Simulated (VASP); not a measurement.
# HfC (Fm-3m) in VASP: a series of runs

HfC is run at these levels: PBE; tasks: single point, relaxation of cell and atoms.

Everything below comes from runs of VASP 6.6.1. Logs are shortened: lines on timing, memory, paths and dates and some standing lists are left out, and cuts for length are marked.

### Step 1. The cell of the first run

The structure is cubic, space group Fm-3m (No. 225). Conventional cell: a = 4.652 Å, b = 4.652 Å, c = 4.652 Å, α = 90.00°, β = 90.00°, γ = 90.00°. Within 3.1 Å of Hf (site symmetry m-3m) lie 6 C at 2.33 Å. C (site symmetry m-3m) has 6 Hf at 2.33 Å within 3.1 Å.

### Step 2. Single point, PBE

INCAR

```
SYSTEM = HfC
ALGO = Normal ; EDIFF = 1E-6
ENCUT = 600 ; GGA = PE
GGA_COMPAT = .FALSE. ; ISIF = 2
ISMEAR = 0 ; LASPH = .TRUE.
LCHARG = .FALSE. ; LREAL = .FALSE.
LWAVE = .FALSE. ; NBANDS = 14
NELM = 120 ; PREC = Accurate
SIGMA = 0.1
```

KPOINTS

```
k-points
0
G
  16 16 16
  0 0 0
```

POSCAR

```
HfC
1.0
    0.0000000000      2.3259148667      2.3259148667
    2.3259148667      0.0000000000      2.3259148667
    2.3259148667      2.3259148667      0.0000000000
Hf C
1 1
Direct
    0.5000000000      0.5000000000      0.5000000000
    0.0000000000      0.0000000000      0.0000000000
```

Potentials or basis: VASP PAW PBE potentials, release 64 (Hf_pv, C).

On the command line:

```sh
$ cat potpaw_PBE.64/Hf_pv/POTCAR potpaw_PBE.64/C/POTCAR > POTCAR
$ mpirun -np 1 vasp_std > vasp.out
```

OUTCAR:

```text
SYSTEM = HfC
   EDIFF = 1E-6
   ENCUT = 600
   GGA = PE
   ISIF = 2
   ISMEAR = 0
   LASPH = .TRUE.
   LREAL = .FALSE.
   NELM = 120
   PREC = Accurate

 ion  position               nearest neighbor table
   1  0.500  0.500  0.500-   2 2.33   2 2.33   2 2.33   2 2.33   2 2.33   2 2.33
   2  0.000  0.000  0.000-   1 2.33   1 2.33   1 2.33   1 2.33   1 2.33   1 2.33

  LATTYP: Found a face centered cubic cell.
 ALAT       =     4.6518297334

  Lattice vectors:

 A1 = (   0.0000000000,   2.3259148667,   2.3259148667)
 A2 = (   2.3259148667,   0.0000000000,   2.3259148667)
 A3 = (   2.3259148667,   2.3259148667,   0.0000000000)

Analysis of symmetry for initial positions (statically):
=====================================================================
 Subroutine PRICEL returns:
 Original cell was already a primitive cell.

 Routine SETGRP: Setting up the symmetry group for a
 face centered cubic supercell.

 Subroutine GETGRP returns: Found 48 space group operations
 (whereof 48 operations were pure point group operations)
 out of a pool of 48 trial point group operations.

The static configuration has the point symmetry O_h .

Analysis of symmetry for dynamics (positions and initial velocities):
=====================================================================
 Subroutine PRICEL returns:
 Original cell was already a primitive cell.

 Routine SETGRP: Setting up the symmetry group for a
 face centered cubic supercell.

 Subroutine GETGRP returns: Found 48 space group operations
 (whereof 48 operations were pure point group operations)
 out of a pool of 48 trial point group operations.

The dynamic configuration has the point symmetry O_h .

 Subroutine INISYM returns: Found 48 space group operations
 (whereof 48 operations are pure point group operations),
 and found     1 'primitive' translations

----------------------------------------------------------------------------------------

                                     Primitive cell

  volume of cell :      25.1658

  direct lattice vectors                    reciprocal lattice vectors
     0.000000000  2.325914867  2.325914867    -0.214969175  0.214969175  0.214969175
     2.325914867  0.000000000  2.325914867     0.214969175 -0.214969175  0.214969175
     2.325914867  2.325914867  0.000000000     0.214969175  0.214969175 -0.214969175

  length of vectors
     3.289340349  3.289340349  3.289340349     0.372337533  0.372337533  0.372337533

  position of ions in fractional coordinates (direct lattice)
     0.500000000  0.500000000  0.500000000
     0.000000000  0.000000000  0.000000000

  ion indices of the primitive-cell ions
   primitive index   ion index
                 1           1
                 2           2

----------------------------------------------------------------------------------------

 KPOINTS: k-points

Automatic generation of k-mesh.
 Grid dimensions read from file:
 generate k-points for:   16   16   16

 Generating k-lattice:

  Cartesian coordinates                     Fractional coordinates (reciprocal lattice)
    -0.013435573  0.013435573  0.013435573     0.062500000  0.000000000  0.000000000
     0.013435573 -0.013435573  0.013435573     0.000000000  0.062500000  0.000000000
     0.013435573  0.013435573 -0.013435573     0.000000000  0.000000000  0.062500000

  Length of vectors
     0.023271096  0.023271096  0.023271096

  Shift w.r.t. Gamma in fractional coordinates (k-lattice)
     0.000000000  0.000000000  0.000000000

 Subroutine IBZKPT returns following result:
 ===========================================

 Found    145 irreducible k-points:

 Following reciprocal coordinates:
            Coordinates               Weight
  0.000000  0.000000  0.000000      1.000000
  0.062500  0.000000  0.000000      8.000000
  0.125000  0.000000  0.000000      8.000000
  0.187500  0.000000  0.000000      8.000000
  0.250000  0.000000  0.000000      8.000000
  0.312500  0.000000  0.000000      8.000000
[... 16 lines left out ...]
 -0.125000  0.062500  0.000000     24.000000
 -0.062500  0.062500  0.000000     12.000000
 [... further k-points ...]
   k-points           NKPTS =    145   k-points in BZ     NKDIM =    145   number of bands    NBANDS=     14
   number of dos      NEDOS =    301   number of ions     NIONS =      2
   total plane-waves  NPLWV =  21952
   dimension x,y,z NGX =    28 NGY =   28 NGZ =   28
   dimension x,y,z NGXF=    56 NGYF=   56 NGZF=   56
   ions per type =               1   1
   NGX,Y,Z   is equivalent  to a cutoff of  14.15, 14.15, 14.15 a.u.
   NGXF,Y,Z  is equivalent  to a cutoff of  28.30, 28.30, 28.30 a.u.
 SYSTEM =  HfC
   PREC   = accura    normal or accurate (medium, high low for compatibility)
   ISTART =      0    job   : 0-new  1-cont  2-samecut
   ICHARG =      2    charge: 1-file 2-atom 10-const
   ISPIN  =      1    spin polarized calculation?
   LNONCOLLINEAR =      F non collinear calculations
   LSORBIT =      F    spin-orbit coupling
   LASPH  =      T    aspherical Exc in radial PAW
   ENCUT  =  600.0 eV  44.10 Ry    6.64 a.u.   6.57  6.57  6.57*2*pi/ulx,y,z
   NELM   =    120;   NELMIN=  2; NELMDL= -5     # of ELM steps
   EDIFF  = 0.1E-05   stopping-criterion for ELM
   LREAL  =      F    real-space projection
   EDIFFG = 0.1E-04   stopping-criterion for IOM
   NSW    =      0    number of steps for IOM
   IBRION =     -1    ionic relax: 0-MD 1-quasi-New 2-CG
   NFREE  =      0    steps in history (QN), initial steepest desc. (CG)
   ISIF   =      2    stress and relaxation
   ISYM   =      2    0-nonsym 1-usesym 2-fastsym
   POTIM  = 0.5000    time-step for ionic-motion
   TEBEG  =    0.0;   TEEND  =   0.0 temperature during run
   PSTRESS=    0.0 pullay stress
   NELECT =      14.0000    total number of electrons
   NUPDOWN=      -1.0000    fix difference up-down
   EMIN   =  10.00;   EMAX   =-10.00  energy-range for DOS
   EFERMI =   0.00;   METHOD = LEGACY
   ISMEAR =     0;   SIGMA  =   0.10  broadening in eV -4-tet -1-fermi 0-gaus
   EFERMI_NEDOS =   21; number of points for ismear=-14 and -15
   IALGO  =     38    algorithm
   IMIX   =      4    mixing-type and parameters
     AMIX     =   0.40;   BMIX     =  1.00
     AMIX_MAG =   1.60;   BMIX_MAG =  1.00
  volume/ion in A,a.u.               =      12.58        84.91
  Fermi-wavevector in a.u.,A,eV,Ry     =   1.346419  2.544364 24.665257  1.812845
  Thomas-Fermi vector in A             =   2.474253
   LORBIT       =      0    0 simple, 1 ext, 2 COOP (PROOUT), +10 PAW based schemes
   GGA     = PE    functional components
   LHFCALC =     F    Hartree Fock is set to
   AEXX    =    0.0000 exact exchange contribution
   IVDW    =     0    specifies the selected vdW correction
   LEPSILON=     F    determine dielectric tensor
   LRPA    =     F    only Hartree local field effects (RPA)
 non-spin polarized calculation
 Gauss-broadening in eV      SIGMA  =   0.10
  energy-cutoff  :      600.00
  volume of cell :       25.17
 maximum number of plane-waves:       872
   NGX = 13   NGY = 13   NGZ = 13

 number of electron      14.0000001 magnetization

 Free energy of the ion-electron system (eV)
  ---------------------------------------------------
  ext. energy  EPLUGINS =         0.00000000
  ---------------------------------------------------
  free energy    TOTEN  =       -21.04697579 eV

  energy without entropy =      -21.04485216  energy(sigma->0) =      -21.04591397

 E-fermi :   5.9228     XC(G=0): -12.2793

 val. band max:        5.9004304676   @ k =   0.4375   0.3750   0.0000
 cond. band min:       5.9259389593   @ k =   0.1250   0.1250   0.0000
 fundamental gap:      0.0255084917
 Fermi energy:         5.9228137511

 k-point     1 :       0.0000    0.0000    0.0000
  band No.  band energies     occupation
      1     -23.6341      2.00000
      2     -23.6341      2.00000
      3     -23.6341      2.00000
      4      -6.3593      2.00000
      5       6.9435      0.00000
      6       6.9435      0.00000
      7       6.9435      0.00000
      8       7.3349      0.00000
      9       7.3349      0.00000
     10       7.3349      0.00000
     11       9.3308      0.00000
     12       9.3308      0.00000
     13      12.7578      0.00000
     14      16.9413      0.00000

 k-point     2 :       0.0625    0.0000    0.0000
  band No.  band energies     occupation
      1     -23.6615      2.00000
      2     -23.6368      2.00000
      3     -23.6368      2.00000
      4      -6.2610      2.00000
      5       6.1996      0.00009
      6       6.4338      0.00000
      7       6.4338      0.00000
      8       7.5541      0.00000
      9       7.5541      0.00000
     10       7.8286      0.00000
     11       9.8250      0.00000
     12       9.8250      0.00000
     13      12.9853      0.00000
     14      17.2198      0.00000

 k-point     3 :       0.1250    0.0000    0.0000
  band No.  band energies     occupation
      1     -23.7386      2.00000
      2     -23.6442      2.00000
      3     -23.6442      2.00000
      4      -5.9739      2.00000
      5       5.1391      2.00000
      6       5.6350      1.99995
      7       5.6350      1.99995
      8       7.8913      0.00000
      9       7.8913      0.00000
     10       8.2483      0.00000
     11      10.8883      0.00000
     12      10.8883      0.00000
     13      13.5754      0.00000
     14      17.9927      0.00000
[... 324 lines left out ...]
 k-point    23 :      -0.1250    0.0625    0.0000
  band No.  band energies     occupation
      1     -23.7833      2.00000
      2     -23.6694      2.00000
      3     -23.6410      2.00000
      4      -5.7622      2.00000
      5       4.5711      2.00000
      6       5.1083      2.00000
      7       5.3637      2.00000
      8       7.7800      0.00000
      9       8.4272      0.00000
     10       8.6969      0.00000
     11      10.6637      0.00000
     12      12.0280      0.00000
     13      14.0416      0.00000
     14      18.5345      0.00000

 k-point    24 :      -0.0625    0.0625    0.0000
  band No.  band energies     occupation
      1     -23.6993      2.00000
      2     -23.6521      2.00000
      3     -23.6361      2.00000
      4      -6.1009      2.00000
      5       5.5566      2.00000
      6       5.8605      1.62155
      7       5.9783      0.43252
      8       7.4957      0.00000
      9       8.1458      0.00000
     10       8.1526      0.00000
     11       9.9181      0.00000
     12      10.8146      0.00000
     13      13.3597      0.00000
     14      17.6617      0.00000

 [... further k-points ...]

------------------------ aborting loop because EDIFF is reached ----------------------------------------

  FORCE on cell =-STRESS in cart. coord.  units (eV):
  Direction    XX          YY          ZZ          XY          YZ          ZX
  --------------------------------------------------------------------------------------
  -------------------------------------------------------------------------------------
  Total       -0.1266584     -0.1266584     -0.1266584      0.0000000      0.0000000      0.0000000
  in kB       -8.0636788     -8.0636788     -8.0636788      0.0000000      0.0000000      0.0000000
  external PRESSURE =      -8.0636788 kB  Pullay stress =       0.0000000 kB

 VOLUME and BASIS-vectors are now :
 -----------------------------------------------------------------------------
  energy-cutoff  :      600.00
  volume of cell :       25.17
      direct lattice vectors                 reciprocal lattice vectors
     0.000000000  2.325914867  2.325914867    -0.214969175  0.214969175  0.214969175
     2.325914867  0.000000000  2.325914867     0.214969175 -0.214969175  0.214969175
     2.325914867  2.325914867  0.000000000     0.214969175  0.214969175 -0.214969175

 POSITION                                       TOTAL-FORCE (eV/Angst)
 -----------------------------------------------------------------------------------
      2.32591      2.32591      2.32591         0.000000     -0.000000     -0.000000
      0.00000      0.00000      0.00000         0.000000      0.000000      0.000000
 -----------------------------------------------------------------------------------
    total drift:                                0.000000      0.000000      0.000000

  FREE ENERGIE OF THE ION-ELECTRON SYSTEM (eV)
  ---------------------------------------------------
  free  energy   TOTEN  =       -21.0469757866 eV

  energy  without entropy=      -21.0448521564  energy(sigma->0) =      -21.04591397
```

Run time: 55 s. Hardware: 1 thread of Intel Xeon 8481C, shared host; peak memory 0.21 GiB.

What came out:

| Property | Result |
| --- | --- |
| Free energy | -21.0470 eV |
| Pressure | -0.8 GPa |
| Band gap on the k mesh | zero (bands 7 and 8 overlap by 1.42 eV) |

Levels at points of the mesh, in eV from the Fermi level:
| k point | band 4 | band 5 | band 6 | band 7 | band 8 | band 9 | band 10 | band 11 |
| --- | --- | --- | --- | --- | --- | --- | --- | --- |
| (0.00, 0.00, 0.00) | -12.28 | 1.02 | 1.02 | 1.02 | 1.41 | 1.41 | 1.41 | 3.41 |
| (0.50, 0.00, 0.00) | -8.55 | -6.11 | -2.96 | -2.96 | 5.33 | 5.33 | 5.79 | 6.57 |
| (0.50, 0.50, 0.00) | -10.38 | -2.57 | -1.75 | -0.08 | -0.08 | 5.32 | 6.75 | 6.75 |

Caveat: spin-orbit coupling is left out, which moves the levels of the heavy elements.

### Step 3. Single point, PBE (13.72 Å³/atom)

This run uses another cell than the first one, of 13.72 Å³/atom.

INCAR

```
PREC     = Accurate       # precision mode
ENCUT    = 600            # plane-wave cutoff, eV
EDIFF    = 1E-6           # SCF threshold, eV
ISMEAR   = 0              # smearing method
SIGMA    = 0.1            # smearing width, eV
LREAL    = F              # projectors in reciprocal space
LASPH    = T              # aspherical terms in the spheres
NELM     = 120            # most SCF steps
ALGO     = Normal         # electronic algorithm
ISIF     = 2              # what is computed and relaxed
LWAVE    = F              # write WAVECAR
LCHARG   = T              # write CHGCAR
GGA      = PE             # functional
LELF     = T              # ELF
LVHAR    = T            
NBANDS   = 14             # bands
GGA_COMPAT= F
```

KPOINTS

```
Automatic mesh
0
Gamma
  16 16 16
```

POSCAR

```
HfC
1.0
    0.0000000000      2.3936977629      2.3936977629
    2.3936977629      0.0000000000      2.3936977629
    2.3936977629      2.3936977629      0.0000000000
Hf C
1 1
Direct
    0.5000000000      0.5000000000      0.5000000000
    0.0000000000      0.0000000000      0.0000000000
```

Potentials or basis: VASP PAW PBE potentials, release 64 (Hf_pv, C).

On the command line:

```sh
$ cat potpaw_PBE.64/Hf_pv/POTCAR potpaw_PBE.64/C/POTCAR > POTCAR
$ mpirun -np 1 vasp_std > vasp.out
```

Wall time 60 s (1 thread of Intel Xeon 8481C, shared host); peak memory 0.21 GiB.

The run converged. Its results:

```
Free energy            : -20.9071 eV
Pressure               : -17.9 GPa
Band gap on the k mesh : zero (bands 7 and 8 overlap by 1.35 eV)
```

Levels at points of the mesh, in eV from the Fermi level:
```
           k point  band 5  band 6  band 7  band 8  band 9  band 10
(0.00, 0.00, 0.00)    0.97    0.97    0.97    1.36    1.36     1.36
(0.50, 0.00, 0.00)   -5.74   -2.68   -2.68    4.82    4.82     5.24
(0.50, 0.50, 0.00)   -2.63   -1.49   -0.16   -0.16    4.82     6.06
```

Caveat: the cell stands under tension; spin-orbit coupling is left out, which moves the levels of the heavy elements.

(Continued in part 2 of 2.)

The gap in the log of VASP goes by the Fermi energy; the results here count the filled bands.